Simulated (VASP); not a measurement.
# Lu (Im-3m) in VASP: further runs

Lu is run at these levels: r2SCAN; tasks: relaxation of cell and atoms, single point.

All numbers are computed with VASP 6.6.1; they aren't measurements. Logs are shortened: lines on timing, memory, paths and dates and some standing lists are left out, and cuts for length are marked.

**1. The cell of the first run**

Symmetry: Im-3m, No. 229, cubic system. The conventional cell has a = 3.908 Å, b = 3.908 Å, c = 3.908 Å, α = 90.00°, β = 90.00°, γ = 90.00°. Lu (site symmetry m-3m) has 14 Lu at 3.38 to 3.91 Å within 4.4 Å.

This isn't the form of Lu at room conditions, which is hcp.

**2. Relaxation of cell and atoms, r2SCAN**

POSCAR reads:

```
Lu
1.0
   -1.9541070000      1.9541070000      1.9541070000
    1.9541070000     -1.9541070000      1.9541070000
    1.9541070000      1.9541070000     -1.9541070000
Lu
1
Direct
    0.0000000000      0.0000000000      0.0000000000
```

INCAR.step1 reads:

```
PREC = Accurate ; ENCUT = 600
ISMEAR = 1 ; SIGMA = 0.05
LREAL = F ; LASPH = T
NELM = 80 ; GGA = PE
ALGO = Normal ; EDIFF = 1E-4
LWAVE = T ; LCHARG = F
```

INCAR.step2 reads:

```
PREC = Accurate ; ENCUT = 600
EDIFF = 1E-7 ; ISMEAR = 1
SIGMA = 0.05 ; LREAL = F
LASPH = T ; NELM = 80
ALGO = Normal ; ISIF = 3
LWAVE = F ; LCHARG = F
METAGGA = R2SCAN ; LMIXTAU = T
IBRION = 2 ; NSW = 60
EDIFFG = -0.02 ; ISTART = 1
```

KPOINTS reads:

```
Automatic mesh
0
Gamma
  8 8 8
```

Potentials or basis: VASP PAW PBE potentials, release 64 (Lu).

Started as:

```sh
> cat potpaw_PBE.64/Lu/POTCAR > POTCAR
> cp INCAR.step1 INCAR
> mpirun -np 1 vasp_std > vasp.out
> cp INCAR.step2 INCAR
> mpirun -np 1 vasp_std > vasp.out
```

OUTCAR:

```text
PREC = Accurate
   ENCUT = 600
   EDIFF = 1E-7
   ISMEAR = 1
   LREAL = F
   LASPH = T
   NELM = 80
   ISIF = 3
   METAGGA = R2SCAN
   IBRION = 2
   NSW = 60
   EDIFFG = -0.02
   ISTART = 1

 ion  position               nearest neighbor table
   1  0.000  0.000  0.000-

  LATTYP: Found a body centered cubic cell.
 ALAT       =     3.9082140000

  Lattice vectors:

 A1 = (  -1.9541070000,   1.9541070000,   1.9541070000)
 A2 = (   1.9541070000,  -1.9541070000,   1.9541070000)
 A3 = (   1.9541070000,   1.9541070000,  -1.9541070000)

Analysis of symmetry for initial positions (statically):
=====================================================================
 Subroutine PRICEL returns:
 Original cell was already a primitive cell.

 Routine SETGRP: Setting up the symmetry group for a
 body centered cubic supercell.

 Subroutine GETGRP returns: Found 48 space group operations
 (whereof 48 operations were pure point group operations)
 out of a pool of 48 trial point group operations.

The static configuration has the point symmetry O_h .

Analysis of symmetry for dynamics (positions and initial velocities):
=====================================================================
 Subroutine PRICEL returns:
 Original cell was already a primitive cell.

 Routine SETGRP: Setting up the symmetry group for a
 body centered cubic supercell.

 Subroutine GETGRP returns: Found 48 space group operations
 (whereof 48 operations were pure point group operations)
 out of a pool of 48 trial point group operations.

The dynamic configuration has the point symmetry O_h .

 Subroutine INISYM returns: Found 48 space group operations
 (whereof 48 operations are pure point group operations),
 and found     1 'primitive' translations

----------------------------------------------------------------------------------------

                                     Primitive cell

  volume of cell :      29.8473

  direct lattice vectors                    reciprocal lattice vectors
    -1.954107000  1.954107000  1.954107000     0.000000000  0.255871352  0.255871352
     1.954107000 -1.954107000  1.954107000     0.255871352  0.000000000  0.255871352
     1.954107000  1.954107000 -1.954107000     0.255871352  0.255871352  0.000000000

  length of vectors
     3.384612607  3.384612607  3.384612607     0.361856736  0.361856736  0.361856736

  position of ions in fractional coordinates (direct lattice)
     0.000000000  0.000000000  0.000000000

  ion indices of the primitive-cell ions
   primitive index   ion index
                 1           1

----------------------------------------------------------------------------------------

 KPOINTS: Automatic mesh

Automatic generation of k-mesh.
 Grid dimensions read from file:
 generate k-points for:    8    8    8

 Generating k-lattice:

  Cartesian coordinates                     Fractional coordinates (reciprocal lattice)
     0.000000000  0.031983919  0.031983919     0.125000000  0.000000000  0.000000000
     0.031983919  0.000000000  0.031983919     0.000000000  0.125000000  0.000000000
     0.031983919  0.031983919  0.000000000     0.000000000  0.000000000  0.125000000

  Length of vectors
     0.045232092  0.045232092  0.045232092

  Shift w.r.t. Gamma in fractional coordinates (k-lattice)
     0.000000000  0.000000000  0.000000000

 Subroutine IBZKPT returns following result:
 ===========================================

 Found     29 irreducible k-points:

[... 41 lines left out ...]
   LSORBIT =      F    spin-orbit coupling
   LASPH  =      T    aspherical Exc in radial PAW
   ENCUT  =  600.0 eV  44.10 Ry    6.64 a.u.   6.76  6.76  6.76*2*pi/ulx,y,z
   NELM   =     80;   NELMIN=  2; NELMDL=  0     # of ELM steps
   EDIFF  = 0.1E-06   stopping-criterion for ELM
   LREAL  =      F    real-space projection
   EDIFFG = -.2E-01   stopping-criterion for IOM
   NSW    =     60    number of steps for IOM
   IBRION =      2    ionic relax: 0-MD 1-quasi-New 2-CG
   NFREE  =      1    steps in history (QN), initial steepest desc. (CG)
   ISIF   =      3    stress and relaxation
   ISYM   =      2    0-nonsym 1-usesym 2-fastsym
   POTIM  = 0.5000    time-step for ionic-motion
   TEBEG  =    0.0;   TEEND  =   0.0 temperature during run
   PSTRESS=    0.0 pullay stress
   NELECT =      25.0000    total number of electrons
   NUPDOWN=      -1.0000    fix difference up-down
   EMIN   =  10.00;   EMAX   =-10.00  energy-range for DOS
   EFERMI =   0.00;   METHOD = LEGACY
   ISMEAR =     1;   SIGMA  =   0.05  broadening in eV -4-tet -1-fermi 0-gaus
   EFERMI_NEDOS =   21; number of points for ismear=-14 and -15
   IALGO  =     38    algorithm
   IMIX   =      4    mixing-type and parameters
     AMIX     =   0.40;   BMIX     =  1.00
     AMIX_MAG =   1.60;   BMIX_MAG =  1.00
  volume/ion in A,a.u.               =      29.85       201.42
  Fermi-wavevector in a.u.,A,eV,Ry     =   1.543192  2.916209 32.401459  2.381440
  Thomas-Fermi vector in A             =   2.648889
   LORBIT       =      0    0 simple, 1 ext, 2 COOP (PROOUT), +10 PAW based schemes
   METAGGA = R2SCAN    functional components
   LHFCALC =     F    Hartree Fock is set to
   AEXX    =    0.0000 exact exchange contribution
   IVDW    =     0    specifies the selected vdW correction
   LEPSILON=     F    determine dielectric tensor
   LRPA    =     F    only Hartree local field effects (RPA)
 conjugate gradient relaxation of ions
 non-spin polarized calculation
 Methfessel and Paxton  Order N= 1 SIGMA  =   0.05
  energy-cutoff  :      600.00
  volume of cell :       29.85
 maximum number of plane-waves:      1009
   NGX = 13   NGY = 13   NGZ = 13

--------------------------------------- Ionic step        1  -------------------------------------------

 number of electron      24.9999996 magnetization

 Free energy of the ion-electron system (eV)
  ---------------------------------------------------
  ext. energy  EPLUGINS =         0.00000000
  ---------------------------------------------------
  free energy    TOTEN  =       -37.94535239 eV

  energy without entropy =      -37.94548519  energy(sigma->0) =      -37.94539666

------------------------ aborting loop because EDIFF is reached ----------------------------------------

  FORCE on cell =-STRESS in cart. coord.  units (eV):
  Direction    XX          YY          ZZ          XY          YZ          ZX
  --------------------------------------------------------------------------------------
  -------------------------------------------------------------------------------------
  Total       -0.0412971     -0.0412971     -0.0412971      0.0000000      0.0000000      0.0000000
  in kB       -2.2167911     -2.2167911     -2.2167911      0.0000000      0.0000000      0.0000000
  external PRESSURE =      -2.2167911 kB  Pullay stress =       0.0000000 kB

 VOLUME and BASIS-vectors are now :
 -----------------------------------------------------------------------------
  energy-cutoff  :      600.00
  volume of cell :       29.85
      direct lattice vectors                 reciprocal lattice vectors
    -1.954107000  1.954107000  1.954107000     0.000000000  0.255871352  0.255871352
     1.954107000 -1.954107000  1.954107000     0.255871352  0.000000000  0.255871352
     1.954107000  1.954107000 -1.954107000     0.255871352  0.255871352  0.000000000

 POSITION                                       TOTAL-FORCE (eV/Angst)
 -----------------------------------------------------------------------------------
      0.00000      0.00000      0.00000        -0.000000     -0.000000      0.000000
 -----------------------------------------------------------------------------------
    total drift:                               -0.000000     -0.000000     -0.000000

  FREE ENERGIE OF THE ION-ELECTRON SYSTEM (eV)
  ---------------------------------------------------
  free  energy   TOTEN  =       -37.9453523916 eV

  energy  without entropy=      -37.9454851864  energy(sigma->0) =      -37.94539666

--------------------------------------- Ionic step        2  -------------------------------------------

 number of electron      24.9999994 magnetization

 Free energy of the ion-electron system (eV)
  ---------------------------------------------------
  ext. energy  EPLUGINS =         0.00000000
  ---------------------------------------------------
  free energy    TOTEN  =       -37.94531598 eV

  energy without entropy =      -37.94549498  energy(sigma->0) =      -37.94537565

 E-fermi :   2.2535     XC(G=0): -11.4991

 val. band max:        2.2457375775   @ k =   0.3750   0.1250   0.1250
 cond. band min:       2.2660094815   @ k =  -0.3750  -0.3750   0.1250
 fundamental gap:      0.0202719040
 Fermi energy:         2.2535111332

 k-point     1 :       0.0000    0.0000    0.0000
  band No.  band energies     occupation
      1     -55.9150      2.00000
      2     -25.6804      2.00000
      3     -25.6804      2.00000
      4     -25.6804      2.00000
      5      -4.1231      2.00000
      6      -3.1548      2.00000
[... 433 lines left out ...]
      3     -25.8978      2.00000
      4     -25.8536      2.00000
      5      -3.1369      2.00000
      6      -3.1225      2.00000
[... 8 lines left out ...]
     15       4.9146      0.00000
     16       7.0403      0.00000

 [... further k-points ...]

------------------------ aborting loop because EDIFF is reached ----------------------------------------

  FORCE on cell =-STRESS in cart. coord.  units (eV):
  Direction    XX          YY          ZZ          XY          YZ          ZX
  --------------------------------------------------------------------------------------
  -------------------------------------------------------------------------------------
  Total        0.0036143      0.0036143      0.0036143      0.0000000     -0.0000000      0.0000000
  in kB        0.1951746      0.1951746      0.1951746      0.0000000     -0.0000000      0.0000000
  external PRESSURE =       0.1951746 kB  Pullay stress =       0.0000000 kB

 VOLUME and BASIS-vectors are now :
 -----------------------------------------------------------------------------
  energy-cutoff  :      600.00
  volume of cell :       29.67
      direct lattice vectors                 reciprocal lattice vectors
    -1.950213872  1.950213872  1.950213872     0.000000000  0.256382137  0.256382137
     1.950213872 -1.950213872  1.950213872     0.256382137  0.000000000  0.256382137
     1.950213872  1.950213872 -1.950213872     0.256382137  0.256382137  0.000000000

 POSITION                                       TOTAL-FORCE (eV/Angst)
 -----------------------------------------------------------------------------------
      1.95021      1.95021      1.95021        -0.000000     -0.000000      0.000000
 -----------------------------------------------------------------------------------
    total drift:                                0.000000      0.000000      0.000000

  FREE ENERGIE OF THE ION-ELECTRON SYSTEM (eV)
  ---------------------------------------------------
  free  energy   TOTEN  =       -37.9453159845 eV

  energy  without entropy=      -37.9454949797  energy(sigma->0) =      -37.94537565

 reached required accuracy - stopping structural energy minimisation
```

It took 1.9 min on 1 thread of Intel Xeon Platinum 8559C (Emerald Rapids), shared host; peak memory 0.18 GiB.

Results:

- Free energy: -37.9453 eV
- Relaxed volume: 29.67 Å³/atom
- Relaxed cell: a = 3.378 Å, b = 3.378 Å, c = 3.378 Å, α = 109.47°, β = 109.47°, γ = 109.47°
- Space group after relaxing (to 0.1 Å): Im-3m (No. 229)
- Ionic steps: 2
- Pressure after relaxing: 0.0 GPa
- Band gap on the k mesh: zero (an odd number of electrons rules out a gap without spin polarisation)

Final structure:
```
CELL_PARAMETERS angstrom
-1.95021 1.95021 1.95021
1.95021 -1.95021 1.95021
1.95021 1.95021 -1.95021
ATOMIC_POSITIONS crystal
Lu 0.00000 0.00000 0.00000
```

Levels at points of the mesh, in eV from the Fermi level:
| k point | band 8 | band 9 | band 10 | band 11 | band 12 | band 13 | band 14 | band 15 | band 16 |
| --- | --- | --- | --- | --- | --- | --- | --- | --- | --- |
| (0.00, 0.00, 0.00) | -5.41 | -5.32 | -5.32 | -5.32 | -5.30 | 2.44 | 2.44 | 2.44 | 4.58 |
| (0.50, 0.00, 0.00) | -5.34 | -5.33 | -5.32 | -5.31 | -2.53 | 0.29 | 0.59 | 4.42 | 5.36 |
| (0.50, 0.50, 0.50) | -5.37 | -5.31 | -5.31 | -5.31 | -1.58 | -1.58 | 5.91 | 5.91 | 5.91 |

Caveat: the PAW data sets were made with another functional, which shifts forces and pressure a little; spin-orbit coupling is left out, which moves the levels of the heavy elements.

**3. Single point, r2SCAN**

This run uses another cell than the first one, of 23.17 Å³/atom.

POSCAR reads:

```
Lu
1.0
   -1.7960432120      1.7960432120      1.7960432120
    1.7960432120     -1.7960432120      1.7960432120
    1.7960432120      1.7960432120     -1.7960432120
Lu
1
Direct
    0.0000000000      0.0000000000      0.0000000000
```

INCAR.step1 reads:

```
ALGO = Normal
EDIFF = 1E-4
ENCUT = 520
GGA = PE
ISMEAR = 1
LASPH = True
LCHARG = False
LREAL = False
LWAVE = True
NBANDS = 18
NELM = 80
PREC = Accurate
SIGMA = 0.05
```

INCAR.step2 reads:

```
ALGO = Normal
EDIFF = 1E-6
ENCUT = 520
ISIF = 2
ISMEAR = 1
ISTART = 1
LASPH = True
LCHARG = False
LMIXTAU = True
LREAL = False
LWAVE = False
METAGGA = R2SCAN
NBANDS = 18
NELM = 80
PREC = Accurate
SIGMA = 0.05
```

KPOINTS reads:

```
k-points
0
Gamma
  8 8 8
```

Potentials or basis: VASP PAW PBE potentials, release 64 (Lu).

Started as:

```sh
> cat potpaw_PBE.64/Lu/POTCAR > POTCAR
> cp INCAR.step1 INCAR
> mpirun -np 1 vasp_std > vasp.out
> cp INCAR.step2 INCAR
> mpirun -np 1 vasp_std > vasp.out
```

It took 42 s on 1 thread of Intel Xeon Platinum 8259CL at 2.50GHz (Skylake/Cascade Lake), shared host; peak memory 0.15 GiB.

It converged, with:

```
Free energy            : -37.6533 eV
Pressure               : 15.3 GPa
Band gap on the k mesh : zero (an odd number of electrons rules out a gap without spin polarisation)
```

Levels at points of the mesh, in eV from the Fermi level:
| k point | band 8 | band 9 | band 10 | band 11 | band 12 | band 13 | band 14 | band 15 | band 16 | band 17 |
| --- | --- | --- | --- | --- | --- | --- | --- | --- | --- | --- |
| (0.00, 0.00, 0.00) | -5.12 | -4.95 | -4.95 | -4.95 | -4.91 | 2.65 | 2.65 | 2.65 | 5.32 | 5.32 |
| (0.50, 0.00, 0.00) | -4.99 | -4.97 | -4.96 | -4.94 | -3.14 | 0.25 | 1.20 | 5.35 | 6.48 | 9.29 |
| (0.50, 0.50, 0.50) | -5.04 | -4.94 | -4.94 | -4.94 | -2.54 | -2.54 | 7.87 | 7.87 | 7.87 | 8.33 |

Caveat: the cell stands under pressure; the PAW data sets were made with another functional, which shifts forces and pressure a little; spin-orbit coupling is left out, which moves the levels of the heavy elements.

**4. Single point, r2SCAN**

This run uses another cell than the first one, of 29.47 Å³/atom.

POSCAR reads:

```
Lu
1.0
   -1.9458666986      1.9458666986      1.9458666986
    1.9458666986     -1.9458666986      1.9458666986
    1.9458666986      1.9458666986     -1.9458666986
Lu
1
Direct
    0.0000000000      0.0000000000      0.0000000000
```

INCAR.step1 reads:

```
PREC     = Accurate       # precision mode
ENCUT    = 520            # plane-wave cutoff, eV
ISMEAR   = 1              # smearing method
SIGMA    = 0.05           # smearing width, eV
LREAL    = False          # projectors in reciprocal space
LASPH    = True           # aspherical terms in the spheres
NELM     = 100            # most SCF steps
NBANDS   = 18             # bands
GGA      = PE             # functional
ALGO     = Normal         # electronic algorithm
EDIFF    = 1E-4           # SCF threshold, eV
LWAVE    = True           # write WAVECAR
LCHARG   = False          # write CHGCAR
```

INCAR.step2 reads:

```
PREC     = Accurate       # precision mode
ENCUT    = 520            # plane-wave cutoff, eV
EDIFF    = 1E-6           # SCF threshold, eV
ISMEAR   = 1              # smearing method
SIGMA    = 0.05           # smearing width, eV
LREAL    = False          # projectors in reciprocal space
LASPH    = True           # aspherical terms in the spheres
NELM     = 100            # most SCF steps
ALGO     = Normal         # electronic algorithm
ISIF     = 2              # what is computed and relaxed
LWAVE    = False          # write WAVECAR
LCHARG   = False          # write CHGCAR
METAGGA  = R2SCAN         # meta-GGA
LMIXTAU  = True         
NBANDS   = 18             # bands
ISTART   = 1
```

KPOINTS reads:

```
regular mesh
0
Gamma
  8 8 8
```

Started as:

```sh
> cat potpaw_PBE.64/Lu/POTCAR > POTCAR
> cp INCAR.step1 INCAR
> mpirun -np 1 vasp_std > vasp.out
> cp INCAR.step2 INCAR
> mpirun -np 1 vasp_std > vasp.out
```

Run time: 81 s. Hardware: 1 thread of Intel Xeon 8481C, shared host; peak memory 0.18 GiB.

It converged, with:

| Item | Value |
| --- | --- |
| Free energy | -37.9439 eV |
| Pressure | 0.2 GPa |
| Band gap on the k mesh | zero (an odd number of electrons rules out a gap without spin polarisation) |

Levels at points of the mesh, in eV from the Fermi level:
```tsv
k point	band 10	band 11	band 12	band 13	band 14	band 15
(0.00, 0.00, 0.00)	-5.31	-5.31	-5.29	2.44	2.44	2.44
(0.50, 0.00, 0.00)	-5.31	-5.30	-2.55	0.30	0.58	4.44
(0.50, 0.50, 0.50)	-5.30	-5.30	-1.61	-1.61	5.95	5.95
```

Caveat: the PAW data sets were made with another functional, which shifts forces and pressure a little; spin-orbit coupling is left out, which moves the levels of the heavy elements.

(Part 1 of 2 ends here.)

The gap in the log of VASP goes by the Fermi energy; the results here count the filled bands.